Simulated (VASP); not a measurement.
# NiO2 (P-3m1) in VASP: further runs

Runs on NiO2. Level: PBEsol. Tasks: single point.

Everything below comes from runs of VASP 6.6.1. Logs are shortened: lines on timing, memory, paths and dates and some standing lists are left out, and cuts for length are marked.

### Step 1. The cell of the first run

Symmetry: P-3m1, No. 164, trigonal system. The conventional cell has a = 2.784 Å, b = 2.784 Å, c = 5.172 Å, α = 90.00°, β = 90.00°, γ = 120.00°. Ni (site symmetry -3m) has 6 O at 1.86 Å within 2.5 Å. O (site symmetry 3m) has 3 Ni at 1.86 Å and 3 O at 2.46 Å within 2.5 Å.

### Step 2. Single point, PBEsol (11.58 Å³/atom)

The input, INCAR:

```
SYSTEM = NiO2
  ALGO = Normal
  EDIFF = 1E-6
  ENCUT = 700
  GGA = PS
  GGA_COMPAT = .False.
  ISIF = 2
  ISMEAR = 0
  LASPH = .True.
  LCHARG = .True.
  LELF = .True.
  LREAL = .False.
  LVHAR = .True.
  LWAVE = .False.
  NBANDS = 22
  NELM = 120
  PREC = Accurate
  SIGMA = 0.02
```

The input, KPOINTS:

```
k-points
0
Gamma
  12 12 6
  0 0 0
```

The input, POSCAR:

```
NiO2
1.0
    2.7843771558      0.0000000000      0.0000000000
   -1.3921885779      2.4113413506      0.0000000000
    0.0000000000      0.0000000000      5.1722008372
Ni O
1 2
Direct
    0.0000000000      0.0000000000      0.5000000000
    0.6666666667      0.3333333333      0.6804084812
    0.3333333333      0.6666666667      0.3195915188
```

Potentials or basis: VASP PAW PBE potentials, release 64 (Ni_sv_GW, O).

On the command line:

```bash
$ cat potpaw_PBE.64/Ni_sv_GW/POTCAR potpaw_PBE.64/O/POTCAR > POTCAR
$ mpirun -np 1 vasp_std > vasp.out
```

OUTCAR:

```text
SYSTEM = NiO2
   EDIFF = 1E-6
   ENCUT = 700
   GGA = PS
   ISIF = 2
   ISMEAR = 0
   LASPH = .True.
   LREAL = .False.
   NELM = 120
   PREC = Accurate

 ion  position               nearest neighbor table
   1  0.000  0.000  0.500-   2 1.86   3 1.86   3 1.86   2 1.86   2 1.86   3 1.86
   2  0.667  0.333  0.680-   1 1.86   1 1.86   1 1.86
   3  0.333  0.667  0.320-   1 1.86   1 1.86   1 1.86

  LATTYP: Found a hexagonal cell.
 ALAT       =     2.7843771558
 C/A-ratio  =     1.8575791094

  Lattice vectors:

 A1 = (   2.7843771558,   0.0000000000,   0.0000000000)
 A2 = (  -1.3921885779,   2.4113413506,   0.0000000000)
 A3 = (   0.0000000000,   0.0000000000,   5.1722008372)

Analysis of symmetry for initial positions (statically):
=====================================================================
 Subroutine PRICEL returns:
 Original cell was already a primitive cell.

 Routine SETGRP: Setting up the symmetry group for a
 hexagonal supercell.

 Subroutine GETGRP returns: Found 12 space group operations
 (whereof 12 operations were pure point group operations)
 out of a pool of 24 trial point group operations.

The static configuration has the point symmetry D_3d.

Analysis of symmetry for dynamics (positions and initial velocities):
=====================================================================
 Subroutine PRICEL returns:
 Original cell was already a primitive cell.

 Routine SETGRP: Setting up the symmetry group for a
 hexagonal supercell.

 Subroutine GETGRP returns: Found 12 space group operations
 (whereof 12 operations were pure point group operations)
 out of a pool of 24 trial point group operations.

The dynamic configuration has the point symmetry D_3d.

 Subroutine INISYM returns: Found 12 space group operations
 (whereof 12 operations are pure point group operations),
 and found     1 'primitive' translations

----------------------------------------------------------------------------------------

                                     Primitive cell

  volume of cell :      34.7266

  direct lattice vectors                    reciprocal lattice vectors
     2.784377156  0.000000000  0.000000000     0.359146748  0.207353471  0.000000000
    -1.392188578  2.411341351  0.000000000     0.000000000  0.414706943  0.000000000
     0.000000000  0.000000000  5.172200837     0.000000000  0.000000000  0.193341293

  length of vectors
[... 75 lines left out ...]
   PREC   = accura    normal or accurate (medium, high low for compatibility)
   ISTART =      0    job   : 0-new  1-cont  2-samecut
   ICHARG =      2    charge: 1-file 2-atom 10-const
   ISPIN  =      1    spin polarized calculation?
   LNONCOLLINEAR =      F non collinear calculations
   LSORBIT =      F    spin-orbit coupling
   LASPH  =      T    aspherical Exc in radial PAW
   ENCUT  =  700.0 eV  51.45 Ry    7.17 a.u.   6.01  6.01 11.16*2*pi/ulx,y,z
   NELM   =    120;   NELMIN=  2; NELMDL= -5     # of ELM steps
   EDIFF  = 0.1E-05   stopping-criterion for ELM
   LREAL  =      F    real-space projection
   EDIFFG = 0.1E-04   stopping-criterion for IOM
   NSW    =      0    number of steps for IOM
   IBRION =     -1    ionic relax: 0-MD 1-quasi-New 2-CG
   NFREE  =      0    steps in history (QN), initial steepest desc. (CG)
   ISIF   =      2    stress and relaxation
   ISYM   =      2    0-nonsym 1-usesym 2-fastsym
   POTIM  = 0.5000    time-step for ionic-motion
   TEBEG  =    0.0;   TEEND  =   0.0 temperature during run
   PSTRESS=    0.0 pullay stress
   NELECT =      30.0000    total number of electrons
   NUPDOWN=      -1.0000    fix difference up-down
   EMIN   =  10.00;   EMAX   =-10.00  energy-range for DOS
   EFERMI =   0.00;   METHOD = LEGACY
   ISMEAR =     0;   SIGMA  =   0.02  broadening in eV -4-tet -1-fermi 0-gaus
   EFERMI_NEDOS =   21; number of points for ismear=-14 and -15
   IALGO  =     38    algorithm
   IMIX   =      4    mixing-type and parameters
     AMIX     =   0.40;   BMIX     =  1.00
     AMIX_MAG =   1.60;   BMIX_MAG =  1.00
  volume/ion in A,a.u.               =      11.58        78.12
  Fermi-wavevector in a.u.,A,eV,Ry     =   1.559174  2.946411 33.076076  2.431023
  Thomas-Fermi vector in A             =   2.662571
   LORBIT       =      0    0 simple, 1 ext, 2 COOP (PROOUT), +10 PAW based schemes
   GGA     = PS    functional components
   LHFCALC =     F    Hartree Fock is set to
   AEXX    =    0.0000 exact exchange contribution
   IVDW    =     0    specifies the selected vdW correction
   LEPSILON=     F    determine dielectric tensor
   LRPA    =     F    only Hartree local field effects (RPA)
 non-spin polarized calculation
 Gauss-broadening in eV      SIGMA  =   0.02
  energy-cutoff  :      700.00
  volume of cell :       34.73
 maximum number of plane-waves:      1506
   NGX = 13   NGY = 13   NGZ = 23

 number of electron      30.0000016 magnetization

 Free energy of the ion-electron system (eV)
  ---------------------------------------------------
  ext. energy  EPLUGINS =         0.00000000
  ---------------------------------------------------
  free energy    TOTEN  =       -19.78576056 eV

  energy without entropy =      -19.78576056  energy(sigma->0) =      -19.78576056

 E-fermi :   1.2457     XC(G=0): -10.3386

 val. band max:        1.0966652660   @ k =   0.0833   0.0833   0.5000
 cond. band min:       2.2049205131   @ k =   0.2500   0.0000   0.3333
 fundamental gap:      1.1082552471
 Fermi energy:         1.2457313587

 k-point     1 :       0.0000    0.0000    0.0000
  band No.  band energies     occupation
      1    -102.8061      2.00000
      2     -63.3856      2.00000
      3     -63.3856      2.00000
      4     -63.1056      2.00000
      5     -18.6113      2.00000
      6     -16.0887      2.00000
[... 589 lines left out ...]
     21      18.7122      0.00000
     22      20.4724      0.00000

 [... further k-points ...]
[... 5 lines left out ...]
  --------------------------------------------------------------------------------------
  -------------------------------------------------------------------------------------
  Total       -0.0180232     -0.0180232     -0.1470281      0.0000000     -0.0000000      0.0000000
  in kB       -0.8315362     -0.8315362     -6.7834199      0.0000000     -0.0000000      0.0000000
  external PRESSURE =      -2.8154975 kB  Pullay stress =       0.0000000 kB

 VOLUME and BASIS-vectors are now :
 -----------------------------------------------------------------------------
  energy-cutoff  :      700.00
  volume of cell :       34.73
      direct lattice vectors                 reciprocal lattice vectors
     2.784377156  0.000000000  0.000000000     0.359146748  0.207353471  0.000000000
    -1.392188578  2.411341351  0.000000000     0.000000000  0.414706943  0.000000000
     0.000000000  0.000000000  5.172200837     0.000000000  0.000000000  0.193341293

 POSITION                                       TOTAL-FORCE (eV/Angst)
 -----------------------------------------------------------------------------------
      0.00000      0.00000      2.58610         0.000000      0.000000      0.000000
      1.39219      0.80378      3.51921         0.000000      0.000000      0.040475
     -0.00000      1.60756      1.65299        -0.000000     -0.000000     -0.040475
 -----------------------------------------------------------------------------------
    total drift:                                0.000000      0.000000      0.000000

  FREE ENERGIE OF THE ION-ELECTRON SYSTEM (eV)
  ---------------------------------------------------
  free  energy   TOTEN  =       -19.7857605584 eV

  energy  without entropy=      -19.7857605584  energy(sigma->0) =      -19.78576056
```

OSZICAR:

```text
N       E                     dE             d eps       ncg     rms          rms(c)
DAV:   1     0.338316783732E+03    0.33832E+03   -0.22127E+04  7224   0.493E+03
DAV:   2    -0.100917612669E+02   -0.34841E+03   -0.32901E+03  7050   0.104E+03
DAV:   3    -0.331240742507E+02   -0.23032E+02   -0.22778E+02  7270   0.281E+02
DAV:   4    -0.337413116344E+02   -0.61724E+00   -0.61666E+00  6060   0.313E+01
DAV:   5    -0.337649307250E+02   -0.23619E-01   -0.23600E-01  6060   0.538E+00    0.292E+01
DAV:   6    -0.403153449419E+02   -0.65504E+01   -0.25890E+02  6436   0.745E+02    0.368E+01
DAV:   7    -0.198379853371E+02    0.20477E+02   -0.71673E+01  7082   0.624E+02    0.593E+00
DAV:   8    -0.198172259802E+02    0.20759E-01   -0.30863E+00  7112   0.362E+01    0.290E+00
DAV:   9    -0.197858267928E+02    0.31399E-01   -0.79702E-02  7342   0.102E+01    0.927E-01
DAV:  10    -0.197859900637E+02   -0.16327E-03   -0.10420E-02  7008   0.293E+00    0.160E-01
DAV:  11    -0.197857456932E+02    0.24437E-03   -0.19203E-03  7078   0.189E+00    0.431E-02
DAV:  12    -0.197857591029E+02   -0.13410E-04   -0.82312E-05  6662   0.447E-01    0.165E-02
DAV:  13    -0.197857624895E+02   -0.33865E-05   -0.19017E-05  6878   0.310E-01    0.154E-02
DAV:  14    -0.197857607383E+02    0.17512E-05   -0.17555E-05  5364   0.309E-01    0.555E-03
DAV:  15    -0.197857605584E+02    0.17990E-06   -0.30037E-06  3310   0.136E-01
   1 F= -.19785761E+02 E0= -.19785761E+02  d E =-.586613E-28
```

stdout:

```text
POSCAR found type information on POSCAR NiO
 POSCAR found :  2 types and       3 ions
 scaLAPACK will be used
 -----------------------------------------------------------------------------
|                                                                             |
|                                                                             |
|     You enforced a specific xc type in the INCAR file but a different       |
|     I HOPE YOU KNOW WHAT YOU ARE DOING!                                     |
|                                                                             |
 -----------------------------------------------------------------------------

 LDA part: xc-table for (Slater+PW92), standard interpolation
 POSCAR, INCAR and KPOINTS ok, starting setup
 FFT: planning ... GRIDC
 FFT: planning ... GRID_SOFT
 FFT: planning ... GRID
 WAVECAR not read
 entering main loop
```

It took 2 min on 1 thread of AMD EPYC 7R13 (Zen 3), shared host; peak memory 0.25 GiB.

What came out:

| Quantity | Value |
| --- | --- |
| Free energy | -19.7858 eV |
| Pressure | -0.3 GPa |
| Largest force | 0.040 eV/Å |
| Band gap on the k mesh | 1.11 eV (least direct gap 1.35 eV) |

Forces on the atoms (eV/Å):
```
Ni   0.000  0.000  0.000
O    0.000  0.000  0.040
O    0.000  0.000 -0.040
```

Stress tensor (GPa, compression positive):
```
-0.08  0.00  0.00
 0.00 -0.08  0.00
 0.00  0.00 -0.68
```

Caveat: the PAW data sets were made with another functional, which shifts forces and pressure a little; the run has no spin polarisation. A k mesh can miss the band edges.

### Step 3. Single point, PBEsol

This run uses another cell than the first one, of 10.92 Å³/atom.

The input, INCAR:

```
  PREC = Accurate
  ENCUT = 700
  EDIFF = 1E-6
  ISMEAR = 0
  SIGMA = 0.02
  LREAL = F
  LASPH = T
  NELM = 120
  ALGO = Normal
  ISIF = 2
  LWAVE = F
  LCHARG = F
  GGA = PS
  NBANDS = 22
  GGA_COMPAT = F
```

The input, KPOINTS:

```
Automatic mesh
0
Gamma
  12 12 6
```

The input, POSCAR:

```
NiO2
1.0
    2.7845257550      0.0000000000      0.0000000000
   -1.3922628775      2.4114700413      0.0000000000
    0.0000000000      0.0000000000      4.8789139732
Ni O
1 2
Direct
    0.0000000000      0.0000000000      0.5000000000
    0.6666666667      0.3333333333      0.6912080179
    0.3333333333      0.6666666667      0.3087919821
```

Potentials or basis: VASP PAW PBE potentials, release 64 (Ni_sv_GW, O).

On the command line:

```bash
$ cat potpaw_PBE.64/Ni_sv_GW/POTCAR potpaw_PBE.64/O/POTCAR > POTCAR
$ mpirun -np 1 vasp_std > vasp.out
```

Run time: 42 s. Hardware: 1 thread of Intel Xeon 6975P-C (Granite Rapids), shared host; peak memory 0.25 GiB.

It converged, with:

* Free energy: -19.7856 eV
* Pressure: -0.1 GPa
* Largest force: 0.041 eV/Å
* Band gap on the k mesh: 1.03 eV (least direct gap 1.27 eV)

Forces in eV/Å, atoms in the order of the input:
```
Ni   0.000  0.000  0.000
O    0.000  0.000  0.041
O    0.000  0.000 -0.041
```

Stress tensor (GPa, compression positive):
```
 0.06  0.00  0.00
 0.00  0.06  0.00
 0.00  0.00 -0.52
```

Levels at points of the mesh, in eV from the valence-band top:
```tsv
k point	band 12	band 13	band 14	band 15	band 16	band 17	band 18	band 19
(0.00, 0.00, 0.00)	-1.13	-1.13	-1.01	-0.31	2.31	2.31	7.54	10.99
(0.50, 0.00, 0.00)	-2.08	-1.75	-1.66	-1.02	1.64	2.23	12.40	13.34
(0.00, 0.00, 0.50)	-1.92	-1.15	-1.15	-0.08	2.33	2.33	9.52	9.70
(0.50, 0.00, 0.50)	-1.75	-1.71	-1.68	-1.07	1.64	2.18	11.74	12.81
```

Caveat: the PAW data sets were made with another functional, which shifts forces and pressure a little; the run has no spin polarisation. Spin polarisation is off, so any magnetic state and its effect on volume and gap are missing.

### Step 4. Single point, PBEsol

This run uses another cell than the first one, of 10.92 Å³/atom.

The input, INCAR:

```
SYSTEM = NiO2
ALGO = Normal
EDIFF = 1E-6
ENCUT = 700
GGA = PS
GGA_COMPAT = .FALSE.
ISIF = 2
ISMEAR = 0
LASPH = .TRUE.
LCHARG = .FALSE.
LREAL = .FALSE.
LWAVE = .FALSE.
NBANDS = 22
NELM = 120
PREC = Accurate
SIGMA = 0.02
```

The input, KPOINTS:

```
k-points
0
G
  12 12 6
  0 0 0
```

POSCAR is that of step 3.

On the command line:

```bash
$ cat potpaw_PBE.64/Ni_sv_GW/POTCAR potpaw_PBE.64/O/POTCAR > POTCAR
$ mpirun -np 1 vasp_std > vasp.out
```

It took 55 s on 1 thread of Intel Xeon Platinum 8488C (Sapphire Rapids), shared host; peak memory 0.26 GiB.

Results (log left out):

```
Free energy            : -19.7856 eV
Pressure               : -0.1 GPa
Largest force          : 0.041 eV/Å
Band gap on the k mesh : 1.03 eV (least direct gap 1.27 eV)
```

Forces in eV/Å, atoms in the order of the input:
```
Ni   0.000  0.000  0.000
O    0.000  0.000  0.041
O    0.000  0.000 -0.041
```

Stress tensor (GPa, compression positive):
```
 0.06  0.00  0.00
 0.00  0.06  0.00
 0.00  0.00 -0.52
```

Levels at points of the mesh, in eV from the valence-band top:
```tsv
k point	band 11	band 12	band 13	band 14	band 15	band 16	band 17	band 18	band 19	band 20
(0.00, 0.00, 0.00)	-2.16	-1.13	-1.13	-1.01	-0.31	2.31	2.31	7.54	10.99	13.88
(0.50, 0.00, 0.00)	-2.89	-2.08	-1.75	-1.66	-1.02	1.64	2.23	12.40	13.34	13.71
(0.00, 0.00, 0.50)	-2.16	-1.92	-1.15	-1.15	-0.08	2.33	2.33	9.52	9.70	13.04
(0.50, 0.00, 0.50)	-2.85	-1.75	-1.71	-1.68	-1.07	1.64	2.18	11.74	12.81	14.58
```

Caveat: the PAW data sets were made with another functional, which shifts forces and pressure a little; the run has no spin polarisation. A k mesh can miss the band edges.
